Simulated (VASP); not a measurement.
A run of VASP 6.6.1 is set up as follows.

POSCAR

```
CoNi2SnS4
1.0
    0.0000000000      5.3546489900      0.0000000000
    5.3546489900      0.0000000000      0.0000000000
    2.6773239900      2.6773239900     -5.3535568500
Sn Co S Ni
1 1 4 2
Direct
    0.5000000000      0.5000000000      0.0000000000
    0.0000000000      0.0000000000      0.0000000000
    0.3753000000      0.3753000000      0.7336000000
    0.6247000000      0.1089000000      0.2664000000
    0.8911000000      0.8911000000      0.7336000000
    0.1089000000      0.6247000000      0.2664000000
    0.7500000000      0.2500000000      0.5000000000
    0.2500000000      0.7500000000      0.5000000000
```

File INCAR.step1:

```
SYSTEM = CoNi2SnS4
ALGO = Normal
EDIFF = 1E-4
ENCUT = 520
GGA = PE
ISMEAR = -1
LASPH = .TRUE.
LCHARG = .FALSE.
LREAL = .FALSE.
LWAVE = .TRUE.
NBANDS = 44
NELM = 100
PREC = Accurate
SIGMA = 0.1167
```

The input INCAR.step2:

```
SYSTEM = CoNi2SnS4
ALGO = Normal
EDIFF = 1E-7
ENCUT = 520
ISIF = 2
ISMEAR = -1
ISTART = 1
LASPH = .TRUE.
LCHARG = .FALSE.
LMIXTAU = .TRUE.
LREAL = .FALSE.
LWAVE = .FALSE.
METAGGA = R2SCAN
NBANDS = 44
NELM = 100
PREC = Accurate
SIGMA = 0.1167
```

File KPOINTS:

```
k-points
0
G
  7 7 7
  0 0 0
```

Potentials or basis: VASP PAW PBE potentials, release 64 (Sn_d, Co, S, Ni).

Run with:

```bash
$ cat potpaw_PBE.64/Sn_d/POTCAR potpaw_PBE.64/Co/POTCAR potpaw_PBE.64/S/POTCAR potpaw_PBE.64/Ni/POTCAR > POTCAR
$ cp INCAR.step1 INCAR
$ mpirun -np 1 vasp_std > vasp.out
$ cp INCAR.step2 INCAR
$ mpirun -np 1 vasp_std > vasp.out
```

Task: What does it give for the band gap on the k mesh?

Result: Zero (an odd number of electrons rules out a gap without spin polarisation).

Task: Predict the largest force.

Result: 1.408 eV/Å.

Forces in eV/Å, atoms in the order of the input:
```
Sn   0.000  0.000  0.000
Co   0.000  0.000  0.000
S   -0.968 -0.968  0.331
S   -0.968  0.968 -0.331
S    0.968  0.968  0.331
S    0.968 -0.968 -0.331
Ni   0.000  0.000  0.000
Ni   0.000  0.000  0.000
```

Caveat: the cell stands under tension; the PAW data sets were made with another functional, which shifts forces and pressure a little; spin-orbit coupling is left out, which moves the levels of the heavy elements; the run has no spin polarisation. With open d or f shells a metallic result of r2SCAN can be an artefact of self-interaction; +U or a hybrid may open a gap.

The r2SCAN single point behind this (8 atoms in its input) took 11 min on one MPI rank of Intel Xeon Platinum 8559C (Emerald Rapids). The host was shared, so the time is rough.
